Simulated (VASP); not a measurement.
# ReRhO (P-6m2) in VASP: single point with PBE

Aim: the single point of ReRhO with PBE.

Program: VASP 6.6.1. These are calculated values, not measurements. Logs are shortened: lines on timing, memory, paths and dates and some standing lists are left out, and cuts for length are marked.

### Step 1. The cell of the first run

The structure is hexagonal, space group P-6m2 (No. 187). The conventional cell has a = 3.980 Å, b = 3.980 Å, c = 2.689 Å, α = 90.00°, β = 90.00°, γ = 120.00°. Within 3.5 Å of Re (site symmetry -6m2) lie 6 Rh at 2.66 Å and 6 O at 2.66 Å and 2 Re at 2.69 Å. Within 3.0 Å of Rh (site symmetry -6m2) lie 3 O at 2.30 Å and 6 Re at 2.66 Å and 2 Rh at 2.69 Å. O (site symmetry -6m2) has 3 Rh at 2.30 Å and 6 Re at 2.66 Å and 2 O at 2.69 Å within 3.0 Å.

### Step 2. Single point, PBE

Contents of INCAR:

```
PREC = Accurate
ENCUT = 600
EDIFF = 1E-6
ISMEAR = 0
SIGMA = 0.1
LREAL = F
LASPH = T
NELM = 120
ALGO = Normal
ISIF = 2
LWAVE = F
LCHARG = F
GGA = PE
NBANDS = 21
GGA_COMPAT = F
```

Contents of KPOINTS:

```
regular mesh
0
Gamma
  12 12 18
```

Contents of POSCAR:

```
ReRhO
1.0
    3.9803197064      0.0000000000      0.0000000000
   -1.9901598532      3.4470579810      0.0000000000
    0.0000000000      0.0000000000      2.6886362257
Re Rh O
1 1 1
Direct
    0.3333333333      0.6666666667      0.5000000000
    0.6666666667      0.3333333333      0.0000000000
    0.0000000000      0.0000000000      0.0000000000
```

Potentials or basis: VASP PAW PBE potentials, release 64 (Re, Rh_pv, O).

The run is started by

```
cat potpaw_PBE.64/Re/POTCAR potpaw_PBE.64/Rh_pv/POTCAR potpaw_PBE.64/O/POTCAR > POTCAR
mpirun -np 1 vasp_std > vasp.out
```

OUTCAR:

```text
PREC = Accurate
   ENCUT = 600
   EDIFF = 1E-6
   ISMEAR = 0
   LREAL = F
   LASPH = T
   NELM = 120
   ISIF = 2
   GGA = PE

 ion  position               nearest neighbor table
   1  0.333  0.667  0.500-   3 2.66   3 2.66   2 2.66   2 2.66   2 2.66   2 2.66   3 2.66   3 2.66
                             3 2.66   3 2.66   2 2.66   2 2.66
   2  0.667  0.333  0.000-   3 2.30   3 2.30   3 2.30   1 2.66   1 2.66   1 2.66   1 2.66   1 2.66
                             1 2.66
   3  0.000  0.000  0.000-   2 2.30   2 2.30   2 2.30   1 2.66   1 2.66   1 2.66   1 2.66   1 2.66
                             1 2.66

  LATTYP: Found a hexagonal cell.
 ALAT       =     3.9803197064
 C/A-ratio  =     0.6754824798

  Lattice vectors:

 A1 = (   3.9803197064,   0.0000000000,   0.0000000000)
 A2 = (  -1.9901598532,   3.4470579810,   0.0000000000)
 A3 = (   0.0000000000,   0.0000000000,   2.6886362257)

Analysis of symmetry for initial positions (statically):
=====================================================================
 Subroutine PRICEL returns:
 Original cell was already a primitive cell.

 Routine SETGRP: Setting up the symmetry group for a
 hexagonal supercell.

 Subroutine GETGRP returns: Found 12 space group operations
 (whereof 12 operations were pure point group operations)
 out of a pool of 24 trial point group operations.

The static configuration has the point symmetry D_3h.

Analysis of symmetry for dynamics (positions and initial velocities):
=====================================================================
 Subroutine PRICEL returns:
 Original cell was already a primitive cell.

 Routine SETGRP: Setting up the symmetry group for a
 hexagonal supercell.

 Subroutine GETGRP returns: Found 12 space group operations
 (whereof 12 operations were pure point group operations)
 out of a pool of 24 trial point group operations.

The dynamic configuration has the point symmetry D_3h.

 Subroutine INISYM returns: Found 12 space group operations
 (whereof 12 operations are pure point group operations),
 and found     1 'primitive' translations

----------------------------------------------------------------------------------------

                                     Primitive cell

  volume of cell :      36.8891

  direct lattice vectors                    reciprocal lattice vectors
     3.980319706  0.000000000  0.000000000     0.251236100  0.145051230  0.000000000
    -1.990159853  3.447057981  0.000000000     0.000000000  0.290102460  0.000000000
     0.000000000  0.000000000  2.688636226     0.000000000  0.000000000  0.371935776

  length of vectors
     3.980319706  3.980319706  2.688636226     0.290102460  0.290102460  0.371935776

  position of ions in fractional coordinates (direct lattice)
     0.333333333  0.666666667  0.500000000
     0.666666667  0.333333333  0.000000000
     0.000000000  0.000000000  0.000000000

  ion indices of the primitive-cell ions
   primitive index   ion index
                 1           1
                 2           2
                 3           3

----------------------------------------------------------------------------------------

 KPOINTS: regular mesh

Automatic generation of k-mesh.
 Grid dimensions read from file:
 generate k-points for:   12   12   18

 Generating k-lattice:

  Cartesian coordinates                     Fractional coordinates (reciprocal lattice)
     0.020936342  0.012087602  0.000000000     0.083333333  0.000000000  0.000000000
     0.000000000  0.024175205  0.000000000     0.000000000  0.083333333  0.000000000
     0.000000000  0.000000000  0.020663099     0.000000000  0.000000000  0.055555556

  Length of vectors
     0.024175205  0.024175205  0.020663099

  Shift w.r.t. Gamma in fractional coordinates (k-lattice)
     0.000000000  0.000000000  0.000000000

 Subroutine IBZKPT returns following result:
 ===========================================

 Found    190 irreducible k-points:

 Following reciprocal coordinates:
            Coordinates               Weight
  0.000000  0.000000  0.000000      1.000000
  0.083333 -0.000000  0.000000      6.000000
  0.166667 -0.000000  0.000000      6.000000
  0.250000 -0.000000  0.000000      6.000000
  0.333333 -0.000000  0.000000      6.000000
  0.416667 -0.000000  0.000000      6.000000
[... 16 lines left out ...]
  0.250000 -0.000000  0.055556     12.000000
  0.333333 -0.000000  0.055556     12.000000
 [... further k-points ...]
   k-points           NKPTS =    190   k-points in BZ     NKDIM =    190   number of bands    NBANDS=     21
   number of dos      NEDOS =    301   number of ions     NIONS =      3
   total plane-waves  NPLWV =  24576
   dimension x,y,z NGX =    32 NGY =   32 NGZ =   24
   dimension x,y,z NGXF=    64 NGYF=   64 NGZF=   48
   ions per type =               1   1   1
   NGX,Y,Z   is equivalent  to a cutoff of  13.37, 13.37, 14.84 a.u.
   NGXF,Y,Z  is equivalent  to a cutoff of  26.73, 26.73, 29.68 a.u.
 SYSTEM =  unknown system
   PREC   = accura    normal or accurate (medium, high low for compatibility)
   ISTART =      0    job   : 0-new  1-cont  2-samecut
   ICHARG =      2    charge: 1-file 2-atom 10-const
   ISPIN  =      1    spin polarized calculation?
   LNONCOLLINEAR =      F non collinear calculations
   LSORBIT =      F    spin-orbit coupling
   LASPH  =      T    aspherical Exc in radial PAW
   ENCUT  =  600.0 eV  44.10 Ry    6.64 a.u.   7.95  7.95  5.37*2*pi/ulx,y,z
   NELM   =    120;   NELMIN=  2; NELMDL= -5     # of ELM steps
   EDIFF  = 0.1E-05   stopping-criterion for ELM
   LREAL  =      F    real-space projection
   EDIFFG = 0.1E-04   stopping-criterion for IOM
   NSW    =      0    number of steps for IOM
   IBRION =     -1    ionic relax: 0-MD 1-quasi-New 2-CG
   NFREE  =      0    steps in history (QN), initial steepest desc. (CG)
   ISIF   =      2    stress and relaxation
   ISYM   =      2    0-nonsym 1-usesym 2-fastsym
   POTIM  = 0.5000    time-step for ionic-motion
   TEBEG  =    0.0;   TEEND  =   0.0 temperature during run
   PSTRESS=    0.0 pullay stress
   NELECT =      28.0000    total number of electrons
   NUPDOWN=      -1.0000    fix difference up-down
   EMIN   =  10.00;   EMAX   =-10.00  energy-range for DOS
   EFERMI =   0.00;   METHOD = LEGACY
   ISMEAR =     0;   SIGMA  =   0.10  broadening in eV -4-tet -1-fermi 0-gaus
   EFERMI_NEDOS =   21; number of points for ismear=-14 and -15
   IALGO  =     38    algorithm
   IMIX   =      4    mixing-type and parameters
     AMIX     =   0.40;   BMIX     =  1.00
     AMIX_MAG =   1.60;   BMIX_MAG =  1.00
  volume/ion in A,a.u.               =      12.30        82.98
  Fermi-wavevector in a.u.,A,eV,Ry     =   1.493349  2.822020 30.342233  2.230091
  Thomas-Fermi vector in A             =   2.605761
   LORBIT       =      0    0 simple, 1 ext, 2 COOP (PROOUT), +10 PAW based schemes
   GGA     = PE    functional components
   LHFCALC =     F    Hartree Fock is set to
   AEXX    =    0.0000 exact exchange contribution
   IVDW    =     0    specifies the selected vdW correction
   LEPSILON=     F    determine dielectric tensor
   LRPA    =     F    only Hartree local field effects (RPA)
 non-spin polarized calculation
 Gauss-broadening in eV      SIGMA  =   0.10
  energy-cutoff  :      600.00
  volume of cell :       36.89
 maximum number of plane-waves:      1246
 NGX is ok and might be reduce to    32

 number of electron      27.9999999 magnetization

 Free energy of the ion-electron system (eV)
  ---------------------------------------------------
  ext. energy  EPLUGINS =         0.00000000
  ---------------------------------------------------
  free energy    TOTEN  =       -23.31791935 eV

  energy without entropy =      -23.30531854  energy(sigma->0) =      -23.31161894

 E-fermi :   8.9641     XC(G=0): -13.3367

 val. band max:        8.9515681505   @ k =   0.4167   0.0833   0.3889
 cond. band min:       8.9673596705   @ k =   0.0000   0.0000   0.4444
 fundamental gap:      0.0157915200
 Fermi energy:         8.9641434488

 k-point     1 :       0.0000    0.0000    0.0000
  band No.  band energies     occupation
      1     -38.4790      2.00000
      2     -38.4790      2.00000
      3     -38.1042      2.00000
      4     -10.3044      2.00000
      5       2.0757      2.00000
      6       2.0757      2.00000
[... 13 lines left out ...]
     20      16.6830      0.00000
     21      21.0471      0.00000

 k-point     2 :       0.0833   -0.0000    0.0000
  band No.  band energies     occupation
      1     -38.4797      2.00000
      2     -38.4790      2.00000
      3     -38.1043      2.00000
      4     -10.2852      2.00000
      5       1.6553      2.00000
      6       2.1284      2.00000
[... 13 lines left out ...]
     20      16.6396      0.00000
     21      21.4551      0.00000

 k-point     3 :       0.1667   -0.0000    0.0000
  band No.  band energies     occupation
      1     -38.4816      2.00000
      2     -38.4789      2.00000
      3     -38.1045      2.00000
      4     -10.2335      2.00000
      5       1.1534      2.00000
      6       2.2785      2.00000
[... 13 lines left out ...]
     20      16.5384      0.00000
     21      22.1340      0.00000
[... 457 lines left out ...]
 k-point    23 :       0.2500   -0.0000    0.0556
  band No.  band energies     occupation
      1     -38.4829      2.00000
      2     -38.4777      2.00000
      3     -38.1168      2.00000
      4     -10.1453      2.00000
      5       0.9065      2.00000
      6       2.5041      2.00000
[... 13 lines left out ...]
     20      16.5876      0.00000
     21      22.3144      0.00000

 k-point    24 :       0.3333   -0.0000    0.0556
  band No.  band energies     occupation
      1     -38.4854      2.00000
      2     -38.4776      2.00000
      3     -38.1170      2.00000
      4     -10.0812      2.00000
      5       0.7953      2.00000
      6       2.7578      2.00000
[... 13 lines left out ...]
     20      16.5187      0.00000
     21      22.2045      0.00000

 [... further k-points ...]

------------------------ aborting loop because EDIFF is reached ----------------------------------------

  FORCE on cell =-STRESS in cart. coord.  units (eV):
  Direction    XX          YY          ZZ          XY          YZ          ZX
  --------------------------------------------------------------------------------------
  -------------------------------------------------------------------------------------
  Total       -0.0788473     -0.0788473     -0.0395158      0.0000000     -0.0000000      0.0000000
  in kB       -3.4245126     -3.4245126     -1.7162568      0.0000000     -0.0000000      0.0000000
  external PRESSURE =      -2.8550940 kB  Pullay stress =       0.0000000 kB

 VOLUME and BASIS-vectors are now :
 -----------------------------------------------------------------------------
  energy-cutoff  :      600.00
  volume of cell :       36.89
      direct lattice vectors                 reciprocal lattice vectors
     3.980319706  0.000000000  0.000000000     0.251236100  0.145051230  0.000000000
    -1.990159853  3.447057981  0.000000000     0.000000000  0.290102460  0.000000000
     0.000000000  0.000000000  2.688636226     0.000000000  0.000000000  0.371935776

 POSITION                                       TOTAL-FORCE (eV/Angst)
 -----------------------------------------------------------------------------------
     -0.00000      2.29804      1.34432        -0.000000      0.000000      0.000000
      1.99016      1.14902      0.00000         0.000000      0.000000      0.000000
      0.00000      0.00000      0.00000         0.000000      0.000000      0.000000
 -----------------------------------------------------------------------------------
    total drift:                               -0.000001      0.000000     -0.000000

  FREE ENERGIE OF THE ION-ELECTRON SYSTEM (eV)
  ---------------------------------------------------
  free  energy   TOTEN  =       -23.3179193451 eV

  energy  without entropy=      -23.3053185416  energy(sigma->0) =      -23.31161894
```

Wall time 90 s (1 thread of Intel Xeon (Emerald Rapids), shared host); peak memory 0.33 GiB.

Results:

| Property | Result |
| --- | --- |
| Free energy | -23.3179 eV |
| Pressure | -0.3 GPa |
| Band gap on the k mesh | zero (bands 14 and 15 overlap by 1.45 eV) |

Stress tensor (GPa, compression positive):
```
-0.34  0.00  0.00
 0.00 -0.34  0.00
 0.00  0.00 -0.17
```

Caveat: spin-orbit coupling is left out, which moves the levels of the heavy elements.
